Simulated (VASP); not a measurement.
Wanted: the native input for a VASP 6.6.1 run.

* Task: electric field gradients
* Functional: PBE
* Potentials or basis: VASP PAW PBE potentials, release 64 (C, Zn)
* Cutoff: 520 eV
* k mesh: 11 × 11 × 11
* Occupations: fermi-dirac, width 0.08 eV
* Spin: no spin polarisation
* Dipole correction: no
* Further INCAR settings: ALGO = Normal; EDIFF = 1e-08; NBANDS = 21

The structure of Zn2C (fluorite type) lies in POSCAR:

```
Zn2C
1.0
    0.0000000000      2.6044255410      2.6044255410
    2.6044255410      0.0000000000      2.6044255410
    2.6044255410      2.6044255410      0.0000000000
C Zn
1 2
Direct
    0.0000000000      0.0000000000      0.0000000000
    0.2500000000      0.2500000000      0.2500000000
    0.7500000000      0.7500000000      0.7500000000
```

These files were run (other wordings do the same):

INCAR

```
ALGO = Normal
EDIFF = 1E-8
ENCUT = 520
GGA = PE
GGA_COMPAT = F
ISIF = 2
ISMEAR = -1
LASPH = T
LCHARG = F
LEFG = T
LREAL = F
LWAVE = F
NBANDS = 21
NELM = 120
PREC = Accurate
SIGMA = 0.08
```

KPOINTS

```
k-points
0
Gamma
  11 11 11
```

Potentials or basis: VASP PAW PBE potentials, release 64 (C, Zn).

Command:

```console
$ cat potpaw_PBE.64/C/POTCAR potpaw_PBE.64/Zn/POTCAR > POTCAR
$ mpirun -np 1 vasp_std > vasp.out
```

Results of the run:

The pressure is 0.6 GPa. The band gap on the k mesh is zero (filled and empty bands touch). The largest electric field gradient by atom is under 0.05 V/Å² on every atom.

Run time: 56 s on 1 thread of Intel(R) Xeon(R) Processor (Emerald Rapids), on a shared host, peak memory 0.18 GiB.
